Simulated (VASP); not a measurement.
# Hf2N (P1) in VASP: single point with PBEsol

Aim: the single point of Hf2N with PBEsol.

Everything below comes from runs of VASP 6.6.1. Logs are shortened: lines on timing, memory, paths and dates and some standing lists are left out, and cuts for length are marked.

**1. The cell of the first run**

The typed cell holds 6 atoms: a = 5.370 Å, b = 5.341 Å, c = 3.280 Å, α = 90.47°, β = 90.22°, γ = 88.55°.

**2. Single point, PBEsol (atoms moved at random and the cell strained at random)**

INCAR reads:

```
SYSTEM = Hf2N
PREC = Accurate
ENCUT = 520
EDIFF = 1E-7
ISMEAR = 0
SIGMA = 0.1
LREAL = .FALSE.
LASPH = .TRUE.
NELM = 100
ALGO = Normal
ISIF = 2
LWAVE = .FALSE.
LCHARG = .FALSE.
GGA = PS
NBANDS = 34
```

KPOINTS reads:

```
Automatic mesh
0
G
  6 6 8
  0 0 0
```

POSCAR reads:

```
Hf2N
1.0
    5.3693977654      0.0676091837     -0.0100803791
    0.0676091837      5.3410076941     -0.0219378807
   -0.0061511044     -0.0133866191      3.2797232594
Hf N
4 2
Direct
    0.3051421287      0.3155232424      0.0022894410
    0.7149827838      0.7047324257     -0.0067798012
    0.7914297399      0.2086445349      0.4845145773
    0.2056250317      0.8024808480      0.5019572923
    0.0025836130      0.0049123148     -0.0173675411
    0.5018637063      0.5025965176      0.5211968231
```

Potentials or basis: VASP PAW PBE potentials, release 64 (Hf_pv, N).

Run with:

```
$ cat potpaw_PBE.64/Hf_pv/POTCAR potpaw_PBE.64/N/POTCAR > POTCAR
$ mpirun -np 1 vasp_std > vasp.out
```

OUTCAR:

```text
SYSTEM = Hf2N
   PREC = Accurate
   ENCUT = 520
   EDIFF = 1E-7
   ISMEAR = 0
   LREAL = .FALSE.
   LASPH = .TRUE.
   NELM = 100
   ISIF = 2
   GGA = PS

 ion  position               nearest neighbor table
   1  0.305  0.316  0.002-   6 2.17   6 2.24   5 2.35   2 3.07   3 3.09   4 3.10   4 3.12   3 3.16
                             4 3.24   3 3.25   4 3.26   3 3.29   2 3.75
   2  0.715  0.705  0.993-   6 2.21   5 2.25   6 2.36   1 3.07   3 3.13   3 3.14   4 3.15   3 3.16
                             4 3.17   4 3.20   3 3.21   4 3.24   1 3.75
   3  0.791  0.209  0.485-   6 2.18   5 2.26   5 2.26   4 3.07   1 3.09   2 3.13   2 3.14   1 3.16
                             2 3.16   2 3.21   1 3.25   1 3.29   4 3.87
   4  0.206  0.802  0.502-   5 2.18   6 2.23   5 2.28   3 3.07   1 3.10   1 3.12   2 3.15   2 3.17
                             2 3.20   1 3.24   2 3.24   1 3.26   3 3.87
   5  0.003  0.005  0.983-   4 2.18   2 2.25   3 2.26   3 2.26   4 2.28   1 2.35
   6  0.502  0.503  0.521-   1 2.17   3 2.18   2 2.21   4 2.23   1 2.24   2 2.36

  LATTYP: Found a triclinic cell.
 ALAT       =     5.3414806431
 B/A-ratio  =     1.0053079328
 C/A-ratio  =     0.6140163311
 COS(alpha) =     0.0038039186
 COS(beta)  =     0.0082120039
 COS(gamma) =     0.0252535122

  Lattice vectors:

 A1 = (   0.0676091837,   5.3410076941,  -0.0219378807)
 A2 = (   5.3693977654,   0.0676091837,  -0.0100803791)
 A3 = (   0.0061511044,   0.0133866191,  -3.2797232594)

Analysis of symmetry for initial positions (statically):
=====================================================================
 Subroutine PRICEL returns:
 Original cell was already a primitive cell.

 Routine SETGRP: Setting up the symmetry group for a
 triclinic supercell.

 Subroutine GETGRP returns: Found  1 space group operations
 (whereof  1 operations were pure point group operations)
 out of a pool of  2 trial point group operations.

The static configuration has the point symmetry C_1 .

Analysis of symmetry for dynamics (positions and initial velocities):
=====================================================================
 Subroutine PRICEL returns:
 Original cell was already a primitive cell.

 Routine SETGRP: Setting up the symmetry group for a
 triclinic supercell.

 Subroutine GETGRP returns: Found  1 space group operations
 (whereof  1 operations were pure point group operations)
 out of a pool of  2 trial point group operations.

The dynamic configuration has the point symmetry C_1 .

 Subroutine INISYM returns: Found  1 space group operations
 (whereof  1 operations are pure point group operations),
 and found     1 'primitive' translations

----------------------------------------------------------------------------------------

                                     Primitive cell

  volume of cell :      94.0390

  direct lattice vectors                    reciprocal lattice vectors
     5.369397765  0.067609184 -0.010080379     0.186270936 -0.002356517  0.000339732
     0.067609184  5.341007694 -0.021937881    -0.002356517  0.187263537  0.000759921
    -0.006151104 -0.013386619  3.279723259     0.000556750  0.001245352  0.304909901

  length of vectors
     5.369832863  5.341480643  3.279756347     0.186286151  0.187279906  0.304912953

  position of ions in fractional coordinates (direct lattice)
     0.305142129  0.315523242  0.002289441
     0.714982784  0.704732426  0.993220199
     0.791429740  0.208644535  0.484514577
     0.205625032  0.802480848  0.501957292
     0.002583613  0.004912315  0.982632459
     0.501863706  0.502596518  0.521196823

  ion indices of the primitive-cell ions
   primitive index   ion index
                 1           1
                 2           2
                 3           3
                 4           4
                 5           5
                 6           6

----------------------------------------------------------------------------------------

 KPOINTS: Automatic mesh

Automatic generation of k-mesh.
 Grid dimensions read from file:
 generate k-points for:    6    6    8

 Generating k-lattice:

  Cartesian coordinates                     Fractional coordinates (reciprocal lattice)
     0.031045156 -0.000392753  0.000056622     0.166666667  0.000000000  0.000000000
    -0.000392753  0.031210590  0.000126653     0.000000000  0.166666667  0.000000000
     0.000069594  0.000155669  0.038113738    -0.000000000  0.000000000  0.125000000

  Length of vectors
     0.031047692  0.031213318  0.038114119

  Shift w.r.t. Gamma in fractional coordinates (k-lattice)
     0.000000000  0.000000000  0.000000000

 Subroutine IBZKPT returns following result:
 ===========================================

 Found    148 irreducible k-points:

 Following reciprocal coordinates:
            Coordinates               Weight
  0.000000  0.000000  0.000000      1.000000
  0.166667 -0.000000  0.000000      2.000000
  0.333333 -0.000000  0.000000      2.000000
  0.500000 -0.000000  0.000000      1.000000
  0.000000  0.166667  0.000000      2.000000
  0.166667  0.166667  0.000000      2.000000
[... 16 lines left out ...]
  0.333333 -0.000000  0.125000      2.000000
  0.500000 -0.000000  0.125000      2.000000
 [... further k-points ...]
   k-points           NKPTS =    148   k-points in BZ     NKDIM =    148   number of bands    NBANDS=     34
   number of dos      NEDOS =    301   number of ions     NIONS =      6
   total plane-waves  NPLWV =  38400
   dimension x,y,z NGX =    40 NGY =   40 NGZ =   24
   dimension x,y,z NGXF=    80 NGYF=   80 NGZF=   48
   ions per type =               4   2
   NGX,Y,Z   is equivalent  to a cutoff of  12.38, 12.45, 12.17 a.u.
   NGXF,Y,Z  is equivalent  to a cutoff of  24.77, 24.90, 24.33 a.u.
 SYSTEM =  Hf2N
   PREC   = accura    normal or accurate (medium, high low for compatibility)
   ISTART =      0    job   : 0-new  1-cont  2-samecut
   ICHARG =      2    charge: 1-file 2-atom 10-const
   ISPIN  =      1    spin polarized calculation?
   LNONCOLLINEAR =      F non collinear calculations
   LSORBIT =      F    spin-orbit coupling
   LASPH  =      T    aspherical Exc in radial PAW
   ENCUT  =  520.0 eV  38.22 Ry    6.18 a.u.   9.98  9.93  6.10*2*pi/ulx,y,z
   NELM   =    100;   NELMIN=  2; NELMDL= -5     # of ELM steps
   EDIFF  = 0.1E-06   stopping-criterion for ELM
   LREAL  =      F    real-space projection
   EDIFFG = 0.1E-05   stopping-criterion for IOM
   NSW    =      0    number of steps for IOM
   IBRION =     -1    ionic relax: 0-MD 1-quasi-New 2-CG
   NFREE  =      0    steps in history (QN), initial steepest desc. (CG)
   ISIF   =      2    stress and relaxation
   ISYM   =      2    0-nonsym 1-usesym 2-fastsym
   POTIM  = 0.5000    time-step for ionic-motion
   TEBEG  =    0.0;   TEEND  =   0.0 temperature during run
   PSTRESS=    0.0 pullay stress
   NELECT =      50.0000    total number of electrons
   NUPDOWN=      -1.0000    fix difference up-down
   EMIN   =  10.00;   EMAX   =-10.00  energy-range for DOS
   EFERMI =   0.00;   METHOD = LEGACY
   ISMEAR =     0;   SIGMA  =   0.10  broadening in eV -4-tet -1-fermi 0-gaus
   EFERMI_NEDOS =   21; number of points for ismear=-14 and -15
   IALGO  =     38    algorithm
   IMIX   =      4    mixing-type and parameters
     AMIX     =   0.40;   BMIX     =  1.00
     AMIX_MAG =   1.60;   BMIX_MAG =  1.00
  volume/ion in A,a.u.               =      15.67       105.77
  Fermi-wavevector in a.u.,A,eV,Ry     =   1.326260  2.506269 23.932197  1.758967
  Thomas-Fermi vector in A             =   2.455660
   LORBIT       =      0    0 simple, 1 ext, 2 COOP (PROOUT), +10 PAW based schemes
   GGA     = PS    functional components
   LHFCALC =     F    Hartree Fock is set to
   AEXX    =    0.0000 exact exchange contribution
   IVDW    =     0    specifies the selected vdW correction
   LEPSILON=     F    determine dielectric tensor
   LRPA    =     F    only Hartree local field effects (RPA)
 non-spin polarized calculation
 Gauss-broadening in eV      SIGMA  =   0.10
  energy-cutoff  :      520.00
  volume of cell :       94.04
 maximum number of plane-waves:      2550
   NGX = 19   NGY = 19   NGZ = 13

 number of electron      50.0000002 magnetization

 Free energy of the ion-electron system (eV)
  ---------------------------------------------------
  ext. energy  EPLUGINS =         0.00000000
  ---------------------------------------------------
  free energy    TOTEN  =       -67.21013175 eV

  energy without entropy =      -67.19458184  energy(sigma->0) =      -67.20235680

 E-fermi :   5.6360     XC(G=0): -11.9678

 val. band max:        5.6343130711   @ k =   0.3333  -0.3333   0.1250
 cond. band min:       5.6362077120   @ k =   0.3333   0.5000   0.2500
 fundamental gap:      0.0018946410
 Fermi energy:         5.6359653053

 k-point     1 :       0.0000    0.0000    0.0000
  band No.  band energies     occupation
      1     -25.5678      2.00000
      2     -25.0946      2.00000
      3     -25.0519      2.00000
      4     -25.0217      2.00000
      5     -24.8524      2.00000
      6     -24.7306      2.00000
[... 26 lines left out ...]
     33       8.8703      0.00000
     34       8.9704      0.00000

 k-point     2 :       0.1667   -0.0000    0.0000
  band No.  band energies     occupation
      1     -25.5341      2.00000
      2     -25.0995      2.00000
      3     -25.0789      2.00000
      4     -24.9762      2.00000
      5     -24.8405      2.00000
      6     -24.7195      2.00000
[... 26 lines left out ...]
     33       8.7988      0.00000
     34       9.2400      0.00000

 k-point     3 :       0.3333   -0.0000    0.0000
  band No.  band energies     occupation
      1     -25.4458      2.00000
      2     -25.1975      2.00000
      3     -25.0177      2.00000
      4     -24.8836      2.00000
      5     -24.8094      2.00000
      6     -24.7414      2.00000
[... 26 lines left out ...]
     33       9.1339      0.00000
     34       9.6618      0.00000

 k-point     4 :       0.5000   -0.0000    0.0000
  band No.  band energies     occupation
      1     -25.3540      2.00000
      2     -25.2928      2.00000
      3     -24.9166      2.00000
      4     -24.8810      2.00000
      5     -24.7892      2.00000
      6     -24.7625      2.00000
[... 26 lines left out ...]
     33       9.5142      0.00000
     34       9.5945      0.00000

 k-point     5 :       0.0000    0.1667    0.0000
  band No.  band energies     occupation
      1     -25.5321      2.00000
      2     -25.0842      2.00000
      3     -25.0676      2.00000
      4     -25.0013      2.00000
      5     -24.8396      2.00000
      6     -24.7167      2.00000
[... 621 lines left out ...]
 k-point    22 :       0.1667    0.0000    0.1250
  band No.  band energies     occupation
      1     -25.5009      2.00000
      2     -25.0776      2.00000
      3     -25.0554      2.00000
      4     -24.9722      2.00000
      5     -24.8711      2.00000
      6     -24.7461      2.00000
[... 26 lines left out ...]
     33       8.8681      0.00000
     34       9.5279      0.00000

 k-point    23 :       0.3333   -0.0000    0.1250
  band No.  band energies     occupation
      1     -25.4157      2.00000
      2     -25.1745      2.00000
      3     -25.0124      2.00000
      4     -24.9227      2.00000
      5     -24.8335      2.00000
      6     -24.7737      2.00000
[... 26 lines left out ...]
     33       9.4957      0.00000
     34       9.9648      0.00000

 k-point    24 :       0.5000   -0.0000    0.1250
  band No.  band energies     occupation
      1     -25.3287      2.00000
      2     -25.2648      2.00000
      3     -24.9389      2.00000
      4     -24.9000      2.00000
      5     -24.8669      2.00000
      6     -24.8401      2.00000
[... 26 lines left out ...]
     33       9.8423      0.00000
     34      10.0743      0.00000

 [... further k-points ...]
[... 5 lines left out ...]
  --------------------------------------------------------------------------------------
  -------------------------------------------------------------------------------------
  Total       -4.4058708     -3.2193739     -5.0308679     -1.9422573      0.5935539      0.1486192
  in kB      -75.0644521    -54.8496644    -85.7127584    -33.0909565     10.1125976      2.5320810
  external PRESSURE =     -71.8756249 kB  Pullay stress =       0.0000000 kB

 VOLUME and BASIS-vectors are now :
 -----------------------------------------------------------------------------
  energy-cutoff  :      520.00
  volume of cell :       94.04
      direct lattice vectors                 reciprocal lattice vectors
     5.369397765  0.067609184 -0.010080379     0.186270936 -0.002356517  0.000339732
     0.067609184  5.341007694 -0.021937881    -0.002356517  0.187263537  0.000759921
    -0.006151104 -0.013386619  3.279723259     0.000556750  0.001245352  0.304909901

 POSITION                                       TOTAL-FORCE (eV/Angst)
 -----------------------------------------------------------------------------------
      1.65975      1.70581     -0.00249        -0.887490     -0.917818      0.151193
      3.88056      3.79902      3.23482        -0.116493      0.307934      0.308765
      4.26063      1.16139      1.57652         0.644751     -0.446358      0.339428
      1.15525      4.29324      1.62660         0.200683      0.345371     -0.221111
      0.00816      0.01326      3.22263         0.191915      0.321280      0.521596
      2.72548      2.71133      1.69330        -0.033366      0.389591     -1.099870
 -----------------------------------------------------------------------------------
    total drift:                               -0.000109      0.000223     -0.000193

  FREE ENERGIE OF THE ION-ELECTRON SYSTEM (eV)
  ---------------------------------------------------
  free  energy   TOTEN  =       -67.2101317490 eV

  energy  without entropy=      -67.1945818436  energy(sigma->0) =      -67.20235680
```

Wall time 2.6 min (1 thread of Intel Xeon 6975P-C (Granite Rapids), shared host); peak memory 0.45 GiB.

What came out:

```
Free energy            : -67.2101 eV
Pressure               : -7.2 GPa
Largest force          : 1.286 eV/Å
Band gap on the k mesh : zero (bands 25 and 26 overlap by 2.40 eV)
```

Forces in eV/Å, atoms in the order of the input:
```
Hf  -0.887 -0.918  0.151
Hf  -0.116  0.308  0.309
Hf   0.645 -0.446  0.339
Hf   0.201  0.345 -0.221
N    0.192  0.321  0.522
N   -0.033  0.390 -1.100
```

Levels at points of the mesh, in eV from the Fermi level:
```tsv
k point	band 21	band 22	band 23	band 24	band 25	band 26	band 27	band 28	band 29	band 30
(0.00, 0.00, 0.00)	-3.61	-2.06	-0.24	0.79	0.95	1.00	1.13	1.38	1.64	1.79
(0.50, 0.00, 0.00)	-2.54	-2.33	-1.18	-0.94	1.26	1.45	1.65	1.73	1.82	2.00
(0.00, 0.50, 0.00)	-2.51	-2.37	-1.14	-0.91	1.22	1.35	1.72	1.80	1.91	2.10
(0.50, 0.50, 0.00)	-1.82	-1.76	-1.40	-1.32	1.02	1.13	1.23	1.48	1.58	1.73
(0.00, 0.00, 0.50)	-1.57	-1.49	-1.35	-1.30	-1.23	-1.13	2.03	2.24	3.57	3.74
(0.50, 0.00, 0.50)	-1.90	-1.79	-1.25	-1.18	-1.04	-0.82	1.55	1.73	3.33	3.62
(0.00, 0.50, 0.50)	-1.99	-1.94	-1.31	-1.19	-0.98	-0.88	1.71	1.87	3.66	3.86
(0.50, 0.50, 0.50)	-1.74	-1.56	-0.82	-0.77	-0.64	-0.63	1.04	1.18	2.64	2.75
```

Caveat: the cell differs from its parent crystal (atoms moved at random and the cell strained at random); the cell stands under tension; the PAW data sets were made with another functional, which shifts forces and pressure a little; spin-orbit coupling is left out, which moves the levels of the heavy elements.
